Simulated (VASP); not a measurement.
Wanted: the native input for a VASP 6.6.1 run.

```yaml
Task: relaxation of cell and atoms
Functional: PBE
Dispersion: D3(BJ)
Potentials_or_basis: VASP PAW PBE potentials, release 64 (C, N)
Cutoff: 600 eV
k_mesh: 6 × 6 × 6
Occupations: gaussian, width 0.1 eV
Spin: no spin polarisation
Dipole_correction: no
Further_INCAR_settings: ALGO = Normal; EDIFF = 1e-07; IBRION = 2; EDIFFG = -0.04; NSW = 90; ISIF = 3
```

The structure of C4N lies in POSCAR:

```
C4N
1.0
    3.3103327769      0.0000000000      0.0000000000
    0.0000000000      3.3103327769      0.0000000000
    0.0000000000      0.0000000000      3.3103327769
C N
4 1
Direct
    0.5000000000      0.0000000000      0.0000000000
    0.0000000000      0.5000000000      0.0000000000
    0.0000000000      0.0000000000      0.5000000000
    0.5000000000      0.5000000000      0.5000000000
    0.0000000000      0.0000000000      0.0000000000
```

The cell was generated, and may not be a known phase.

One way to write it, as run:

INCAR

```
PREC     = Accurate       # precision mode
ENCUT    = 600            # plane-wave cutoff, eV
EDIFF    = 1E-7           # SCF threshold, eV
ISMEAR   = 0              # smearing method
SIGMA    = 0.1            # smearing width, eV
LREAL    = False          # projectors in reciprocal space
LASPH    = True           # aspherical terms in the spheres
NELM     = 120            # most SCF steps
ALGO     = Normal         # electronic algorithm
ISIF     = 3              # what is computed and relaxed
LWAVE    = False          # write WAVECAR
LCHARG   = False          # write CHGCAR
GGA      = PE             # functional
IVDW     = 12             # dispersion correction
IBRION   = 2              # ionic algorithm
NSW      = 90             # ionic steps
EDIFFG   = -0.04          # ionic threshold
GGA_COMPAT= False        
NELMIN   = 4
```

KPOINTS

```
Automatic mesh
0
Gamma
  6 6 6
```

Potentials or basis: VASP PAW PBE potentials, release 64 (C, N).

Command:

```bash
$ cat potpaw_PBE.64/C/POTCAR potpaw_PBE.64/N/POTCAR > POTCAR
$ mpirun -np 1 vasp_std > vasp.out
```

It gave:

```
Relaxed volume                        : 7.45 Å³/atom
Relaxed cell                          : a = 3.340 Å, b = 3.340 Å, c = 3.340 Å, α = 90.00°, β = 90.00°, γ = 90.00°
Space group after relaxing (to 0.1 Å) : Pm-3m (No. 221)
Energy gained by relaxing             : 1.9 meV/atom
Ionic steps                           : 2
Pressure after relaxing               : -0.7 GPa
Band gap on the k mesh                : zero (an odd number of electrons rules out a gap without spin polarisation)
Dispersion energy per atom            : -0.212 eV
```

Caveat: an odd number of electrons without spin polarisation forces a metal; a magnetic or distorted state may lie lower.

Wall time 26 s on 1 thread of Intel Xeon 8481C (shared host), peak memory 0.17 GiB.
